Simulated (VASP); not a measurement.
# NaCaSeCl (P4/nmm) in VASP: a series of runs

Runs on NaCaSeCl. Level: PBE. Tasks: single point.

Everything below comes from runs of VASP 6.6.1. Logs are shortened: lines on timing, memory, paths and dates and some standing lists are left out, and cuts for length are marked.

### 1 The cell of the first run

The structure is tetragonal, space group P4/nmm (No. 129). The conventional cell has a = 4.213 Å, b = 4.213 Å, c = 11.511 Å, α = 90.00°, β = 90.00°, γ = 90.00°. Within 3.7 Å of Na (site symmetry 4mm) lie 5 Cl at 2.79 to 2.98 Å and 1 Se at 2.87 Å. Cl (site symmetry 4mm) has 5 Na at 2.79 to 2.98 Å and 1 Ca at 2.87 Å within 3.7 Å. Within 3.8 Å of Ca (site symmetry 4mm) lie 1 Cl at 2.87 Å and 5 Se at 2.98 Å. Se (site symmetry 4mm) has 1 Na at 2.87 Å and 5 Ca at 2.98 Å within 3.8 Å.

### 2 Single point, PBE

Contents of INCAR:

```
SYSTEM = NaCaSeCl
PREC = Accurate
ENCUT = 400
EDIFF = 1E-6
ISMEAR = 0
SIGMA = 0.03
LREAL = .FALSE.
LASPH = .TRUE.
NELM = 120
ALGO = Normal
ISIF = 2
LWAVE = .FALSE.
LCHARG = .FALSE.
GGA = PE
NBANDS = 40
GGA_COMPAT = .FALSE.
```

Contents of KPOINTS:

```
regular mesh
0
G
  6 6 4
  0 0 0
```

Contents of POSCAR:

```
NaCaSeCl
1.0
    4.2129435920      0.0000000000      0.0000000000
    0.0000000000      4.2129435920      0.0000000000
    0.0000000000      0.0000000000     11.5105022518
Na Cl Ca Se
2 2 2 2
Direct
    0.0000000000      0.0000000000      0.0000000000
    0.5000000000      0.5000000000      0.2420833798
    0.5000000000      0.5000000000      0.0000000000
    0.0000000000      0.0000000000      0.2420833798
    1.0000000000      1.0000000000      0.4916380853
    0.5000000000      0.5000000000      0.7504452945
    0.5000000000      0.5000000000      0.4916380853
    1.0000000000      0.0000000000      0.7504452945
```

Potentials or basis: VASP PAW PBE potentials, release 64 (Na_pv, Cl, Ca_sv, Se).

Command:

```sh
cat potpaw_PBE.64/Na_pv/POTCAR potpaw_PBE.64/Cl/POTCAR potpaw_PBE.64/Ca_sv/POTCAR potpaw_PBE.64/Se/POTCAR > POTCAR
mpirun -np 1 vasp_std > vasp.out
```

OUTCAR:

```text
SYSTEM = NaCaSeCl
   PREC = Accurate
   ENCUT = 400
   EDIFF = 1E-6
   ISMEAR = 0
   LREAL = .FALSE.
   LASPH = .TRUE.
   NELM = 120
   ISIF = 2
   GGA = PE

 ion  position               nearest neighbor table
   1  0.000  0.000  0.000-
   2  0.500  0.500  0.242-
   3  0.500  0.500  0.000-   6 2.87
   4  0.000  0.000  0.242-   5 2.87
   5  0.000  0.000  0.492-   4 2.87   8 2.98   7 2.98   7 2.98   7 2.98   7 2.98
   6  0.500  0.500  0.750-   3 2.87   7 2.98   8 2.98   8 2.98   8 2.98   8 2.98
   7  0.500  0.500  0.492-   6 2.98   5 2.98   5 2.98   5 2.98   5 2.98
   8  0.000  0.000  0.750-   5 2.98   6 2.98   6 2.98   6 2.98   6 2.98

  LATTYP: Found a simple tetragonal cell.
 ALAT       =     4.2129435920
 C/A-ratio  =     2.7321757342

  Lattice vectors:

 A1 = (   4.2129435920,   0.0000000000,   0.0000000000)
 A2 = (   0.0000000000,   4.2129435920,   0.0000000000)
 A3 = (   0.0000000000,   0.0000000000,  11.5105022518)

Analysis of symmetry for initial positions (statically):
=====================================================================
 Subroutine PRICEL returns:
 Original cell was already a primitive cell.

 Routine SETGRP: Setting up the symmetry group for a
 simple tetragonal supercell.

 Subroutine GETGRP returns: Found 16 space group operations
 (whereof  8 operations were pure point group operations)
 out of a pool of 16 trial point group operations.

The static configuration has the point symmetry C_4v.
 The point group associated with its full space group is D_4h.

Analysis of symmetry for dynamics (positions and initial velocities):
=====================================================================
 Subroutine PRICEL returns:
 Original cell was already a primitive cell.

 Routine SETGRP: Setting up the symmetry group for a
 simple tetragonal supercell.

 Subroutine GETGRP returns: Found 16 space group operations
 (whereof  8 operations were pure point group operations)
 out of a pool of 16 trial point group operations.

The dynamic configuration has the point symmetry C_4v.
 The point group associated with its full space group is D_4h.

 Subroutine INISYM returns: Found 16 space group operations
 (whereof  8 operations are pure point group operations),
 and found     1 'primitive' translations

----------------------------------------------------------------------------------------

                                     Primitive cell

  volume of cell :     204.2987

  direct lattice vectors                    reciprocal lattice vectors
     4.212943592  0.000000000  0.000000000     0.237363729  0.000000000  0.000000000
     0.000000000  4.212943592  0.000000000     0.000000000  0.237363729  0.000000000
     0.000000000  0.000000000 11.510502252     0.000000000  0.000000000  0.086877182

  length of vectors
     4.212943592  4.212943592 11.510502252     0.237363729  0.237363729  0.086877182

  position of ions in fractional coordinates (direct lattice)
     0.000000000  0.000000000  0.000000000
     0.500000000  0.500000000  0.242083380
     0.500000000  0.500000000  0.000000000
     0.000000000  0.000000000  0.242083380
     0.000000000  0.000000000  0.491638085
     0.500000000  0.500000000  0.750445294
     0.500000000  0.500000000  0.491638085
     0.000000000  0.000000000  0.750445294

  ion indices of the primitive-cell ions
   primitive index   ion index
                 1           1
                 2           2
                 3           3
                 4           4
                 5           5
                 6           6
                 7           7
                 8           8

----------------------------------------------------------------------------------------

 KPOINTS: regular mesh

Automatic generation of k-mesh.
 Grid dimensions read from file:
 generate k-points for:    6    6    4

 Generating k-lattice:

  Cartesian coordinates                     Fractional coordinates (reciprocal lattice)
     0.039560621  0.000000000  0.000000000     0.166666667  0.000000000  0.000000000
     0.000000000  0.039560621  0.000000000     0.000000000  0.166666667  0.000000000
     0.000000000  0.000000000  0.021719296     0.000000000  0.000000000  0.250000000

  Length of vectors
     0.039560621  0.039560621  0.021719296

  Shift w.r.t. Gamma in fractional coordinates (k-lattice)
     0.000000000  0.000000000  0.000000000

 Subroutine IBZKPT returns following result:
 ===========================================

 Found     30 irreducible k-points:

 Following reciprocal coordinates:
            Coordinates               Weight
  0.000000  0.000000  0.000000      1.000000
  0.166667  0.000000  0.000000      4.000000
  0.333333  0.000000  0.000000      4.000000
  0.500000  0.000000  0.000000      2.000000
  0.166667  0.166667  0.000000      4.000000
  0.333333  0.166667  0.000000      8.000000
[... 16 lines left out ...]
  0.333333  0.000000  0.500000      4.000000
  0.500000  0.000000  0.500000      2.000000
 [... further k-points ...]
   k-points           NKPTS =     30   k-points in BZ     NKDIM =     30   number of bands    NBANDS=     40
   number of dos      NEDOS =    301   number of ions     NIONS =      8
   total plane-waves  NPLWV =  62720
   dimension x,y,z NGX =    28 NGY =   28 NGZ =   80
   dimension x,y,z NGXF=    56 NGYF=   56 NGZF=  160
   ions per type =               2   2   2   2
   NGX,Y,Z   is equivalent  to a cutoff of  11.05, 11.05, 11.55 a.u.
   NGXF,Y,Z  is equivalent  to a cutoff of  22.10, 22.10, 23.11 a.u.
 SYSTEM =  NaCaSeCl
   PREC   = accura    normal or accurate (medium, high low for compatibility)
   ISTART =      0    job   : 0-new  1-cont  2-samecut
   ICHARG =      2    charge: 1-file 2-atom 10-const
   ISPIN  =      1    spin polarized calculation?
   LNONCOLLINEAR =      F non collinear calculations
   LSORBIT =      F    spin-orbit coupling
   LASPH  =      T    aspherical Exc in radial PAW
   ENCUT  =  400.0 eV  29.40 Ry    5.42 a.u.   6.87  6.87 18.77*2*pi/ulx,y,z
   NELM   =    120;   NELMIN=  2; NELMDL= -5     # of ELM steps
   EDIFF  = 0.1E-05   stopping-criterion for ELM
   LREAL  =      F    real-space projection
   EDIFFG = 0.1E-04   stopping-criterion for IOM
   NSW    =      0    number of steps for IOM
   IBRION =     -1    ionic relax: 0-MD 1-quasi-New 2-CG
   NFREE  =      0    steps in history (QN), initial steepest desc. (CG)
   ISIF   =      2    stress and relaxation
   ISYM   =      2    0-nonsym 1-usesym 2-fastsym
   POTIM  = 0.5000    time-step for ionic-motion
   TEBEG  =    0.0;   TEEND  =   0.0 temperature during run
   PSTRESS=    0.0 pullay stress
   NELECT =      60.0000    total number of electrons
   NUPDOWN=      -1.0000    fix difference up-down
   EMIN   =  10.00;   EMAX   =-10.00  energy-range for DOS
   EFERMI =   0.00;   METHOD = LEGACY
   ISMEAR =     0;   SIGMA  =   0.03  broadening in eV -4-tet -1-fermi 0-gaus
   EFERMI_NEDOS =   21; number of points for ismear=-14 and -15
   IALGO  =     38    algorithm
   IMIX   =      4    mixing-type and parameters
     AMIX     =   0.40;   BMIX     =  1.00
     AMIX_MAG =   1.60;   BMIX_MAG =  1.00
  volume/ion in A,a.u.               =      25.54       172.33
  Fermi-wavevector in a.u.,A,eV,Ry     =   1.088187  2.056375 16.111341  1.184150
  Thomas-Fermi vector in A             =   2.224363
   LORBIT       =      0    0 simple, 1 ext, 2 COOP (PROOUT), +10 PAW based schemes
   GGA     = PE    functional components
   LHFCALC =     F    Hartree Fock is set to
   AEXX    =    0.0000 exact exchange contribution
   IVDW    =     0    specifies the selected vdW correction
   LEPSILON=     F    determine dielectric tensor
   LRPA    =     F    only Hartree local field effects (RPA)
 non-spin polarized calculation
 Gauss-broadening in eV      SIGMA  =   0.03
  energy-cutoff  :      400.00
  volume of cell :      204.30
 maximum number of plane-waves:      3740
 NGX is ok and might be reduce to    28
   NGX = 13   NGY = 13   NGZ = 37

 number of electron      60.0000021 magnetization

 Free energy of the ion-electron system (eV)
  ---------------------------------------------------
  ext. energy  EPLUGINS =         0.00000000
  ---------------------------------------------------
  free energy    TOTEN  =       -32.33066639 eV

  energy without entropy =      -32.33066639  energy(sigma->0) =      -32.33066639

 E-fermi :   1.8958     XC(G=0):  -8.4502

 val. band max:        1.6382727998   @ k =   0.0000   0.0000   0.0000
 cond. band min:       4.1802568420   @ k =   0.0000   0.0000   0.0000
 fundamental gap:      2.5419840422
 Fermi energy:         1.8957645423

 k-point     1 :       0.0000    0.0000    0.0000
  band No.  band energies     occupation
      1     -38.1311      2.00000
      2     -38.1273      2.00000
      3     -21.5926      2.00000
      4     -21.5926      2.00000
      5     -21.5893      2.00000
      6     -21.5893      2.00000
[... 32 lines left out ...]
     39       6.5520      0.00000
     40       6.6771      0.00000

 k-point     2 :       0.1667    0.0000    0.0000
  band No.  band energies     occupation
      1     -38.1304      2.00000
      2     -38.1270      2.00000
      3     -21.5945      2.00000
      4     -21.5921      2.00000
      5     -21.5917      2.00000
      6     -21.5893      2.00000
[... 32 lines left out ...]
     39       7.0082      0.00000
     40       7.1997      0.00000

 k-point     3 :       0.3333    0.0000    0.0000
  band No.  band energies     occupation
      1     -38.1287      2.00000
      2     -38.1268      2.00000
      3     -21.5981      2.00000
      4     -21.5966      2.00000
      5     -21.5911      2.00000
      6     -21.5894      2.00000
[... 32 lines left out ...]
     39       7.5179      0.00000
     40       7.5962      0.00000

 k-point     4 :       0.5000    0.0000    0.0000
  band No.  band energies     occupation
      1     -38.1272      2.00000
      2     -38.1272      2.00000
      3     -21.5995      2.00000
      4     -21.5994      2.00000
      5     -21.5901      2.00000
      6     -21.5900      2.00000
[... 32 lines left out ...]
     39       7.2375      0.00000
     40       7.2375      0.00000
[... 772 lines left out ...]
     39       7.0147      0.00000
     40       7.1986      0.00000

 k-point    23 :       0.3333    0.0000    0.5000
  band No.  band energies     occupation
      1     -38.1287      2.00000
      2     -38.1268      2.00000
      3     -21.5982      2.00000
      4     -21.5966      2.00000
      5     -21.5911      2.00000
      6     -21.5894      2.00000
[... 32 lines left out ...]
     39       7.5400      0.00000
     40       7.5803      0.00000

 k-point    24 :       0.5000    0.0000    0.5000
  band No.  band energies     occupation
      1     -38.1272      2.00000
      2     -38.1272      2.00000
      3     -21.5995      2.00000
      4     -21.5995      2.00000
      5     -21.5901      2.00000
      6     -21.5900      2.00000
[... 32 lines left out ...]
     39       7.3456      0.00000
     40       7.3456      0.00000

 [... further k-points ...]
[... 5 lines left out ...]
  --------------------------------------------------------------------------------------
  -------------------------------------------------------------------------------------
  Total       -1.1695079     -1.1695079      0.3483087      0.0000000      0.0000000      0.0000000
  in kB       -9.1716650     -9.1716650      2.7315512      0.0000000      0.0000000      0.0000000
  external PRESSURE =      -5.2039263 kB  Pullay stress =       0.0000000 kB

 VOLUME and BASIS-vectors are now :
 -----------------------------------------------------------------------------
  energy-cutoff  :      400.00
  volume of cell :      204.30
      direct lattice vectors                 reciprocal lattice vectors
     4.212943592  0.000000000  0.000000000     0.237363729  0.000000000  0.000000000
     0.000000000  4.212943592  0.000000000     0.000000000  0.237363729  0.000000000
     0.000000000  0.000000000 11.510502252     0.000000000  0.000000000  0.086877182

 POSITION                                       TOTAL-FORCE (eV/Angst)
 -----------------------------------------------------------------------------------
      0.00000      0.00000      0.00000        -0.000000     -0.000000      0.002984
      2.10647      2.10647      2.78650        -0.000000      0.000000     -0.002984
      2.10647      2.10647      0.00000        -0.000000     -0.000000      0.045421
      0.00000      0.00000      2.78650        -0.000000      0.000000     -0.045421
      0.00000      0.00000      5.65900        -0.000000      0.000000      0.114446
      2.10647      2.10647      8.63800         0.000000     -0.000000     -0.114446
      2.10647      2.10647      5.65900        -0.000000      0.000000      0.027642
      0.00000      0.00000      8.63800        -0.000000     -0.000000     -0.027642
 -----------------------------------------------------------------------------------
    total drift:                                0.000000      0.000000     -0.000061

  FREE ENERGIE OF THE ION-ELECTRON SYSTEM (eV)
  ---------------------------------------------------
  free  energy   TOTEN  =       -32.3306663900 eV

  energy  without entropy=      -32.3306663900  energy(sigma->0) =      -32.33066639
```

Run time: 2.8 min. Hardware: 1 thread of Intel Xeon (Emerald Rapids), shared host; peak memory 0.33 GiB.

Results:

```
Free energy            : -32.3307 eV
Pressure               : -0.5 GPa
Largest force          : 0.114 eV/Å
Band gap on the k mesh : 2.54 eV
```

Forces in eV/Å, atoms in the order of the input:
```
Na   0.000  0.000  0.003
Na   0.000  0.000 -0.003
Cl   0.000  0.000  0.045
Cl   0.000  0.000 -0.045
Ca   0.000  0.000  0.114
Ca   0.000  0.000 -0.114
Se   0.000  0.000  0.028
Se   0.000  0.000 -0.028
```

Stress tensor (GPa, compression positive):
```
-0.92  0.00  0.00
 0.00 -0.92  0.00
 0.00  0.00  0.27
```

### 3 Single point, PBE

This run uses another cell than the first one, of 25.66 Å³/atom.

Contents of INCAR:

```
  ALGO = Normal
  EDIFF = 1E-6
  ENCUT = 400
  GGA = PE
  GGA_COMPAT = F
  ISIF = 2
  ISMEAR = 0
  LASPH = T
  LCHARG = F
  LREAL = F
  LWAVE = F
  NBANDS = 40
  NELM = 120
  PREC = Accurate
  SIGMA = 0.03
```

Contents of KPOINTS:

```
k-points
0
Gamma
  6 6 4
```

Contents of POSCAR:

```
NaCaSeCl
1.0
    4.2129435920      0.0000000000      0.0000000000
    0.0000000000      4.2129435920      0.0000000000
    0.0000000000      0.0000000000     11.5644385956
Na Cl Ca Se
2 2 2 2
Direct
    0.0000000000      0.0000000000     -0.0000902372
    0.5000000000      0.5000000000      0.2421736170
    0.5000000000      0.5000000000     -0.0002326980
    0.0000000000      0.0000000000      0.2423160778
    1.0000000000      1.0000000000      0.4940597697
    0.5000000000      0.5000000000      0.7480236101
    0.5000000000      0.5000000000      0.4923452478
    1.0000000000      0.0000000000      0.7497381320
```

Potentials or basis: VASP PAW PBE potentials, release 64 (Na_pv, Cl, Ca_sv, Se).

Command:

```sh
cat potpaw_PBE.64/Na_pv/POTCAR potpaw_PBE.64/Cl/POTCAR potpaw_PBE.64/Ca_sv/POTCAR potpaw_PBE.64/Se/POTCAR > POTCAR
mpirun -np 1 vasp_std > vasp.out
```

It took 2.7 min on 1 thread of Intel Xeon (Emerald Rapids), shared host; peak memory 0.33 GiB.

Results (log left out):

| Item | Value |
| --- | --- |
| Free energy | -32.3352 eV |
| Pressure | -0.6 GPa |
| Largest force | 0.008 eV/Å |
| Band gap on the k mesh | 2.54 eV |

Forces in eV/Å, atoms in the order of the input:
```
Na   0.000  0.000  0.000
Na   0.000  0.000  0.000
Cl   0.000  0.000  0.006
Cl   0.000  0.000 -0.006
Ca   0.000  0.000 -0.003
Ca   0.000  0.000  0.003
Se   0.000  0.000 -0.008
Se   0.000  0.000  0.008
```

Stress tensor (GPa, compression positive):
```
-0.97  0.00  0.00
 0.00 -0.97  0.00
 0.00  0.00  0.00
```

Levels at points of the mesh, in eV from the valence-band top:
```csv
k point,band 26,band 27,band 28,band 29,band 30,band 31,band 32,band 33,band 34,band 35
"(0.00, 0.00, 0.00)",-0.59,-0.47,-0.47,0.00,0.00,2.54,2.81,3.34,4.30,4.46
"(0.50, 0.00, 0.00)",-2.38,-0.98,-0.98,-0.87,-0.87,4.62,4.62,5.14,5.14,5.25
"(0.50, 0.50, 0.00)",-1.89,-1.09,-1.09,-0.89,-0.89,3.02,3.02,5.00,5.00,5.05
"(0.00, 0.00, 0.50)",-0.80,-0.46,-0.46,-0.01,-0.01,2.54,3.33,3.50,3.73,4.49
"(0.50, 0.00, 0.50)",-2.31,-0.98,-0.98,-0.87,-0.87,4.52,4.52,5.17,5.17,5.24
"(0.50, 0.50, 0.50)",-1.86,-1.12,-1.12,-0.91,-0.91,3.10,3.10,4.85,4.85,5.24
```

A k mesh can miss the band edges.
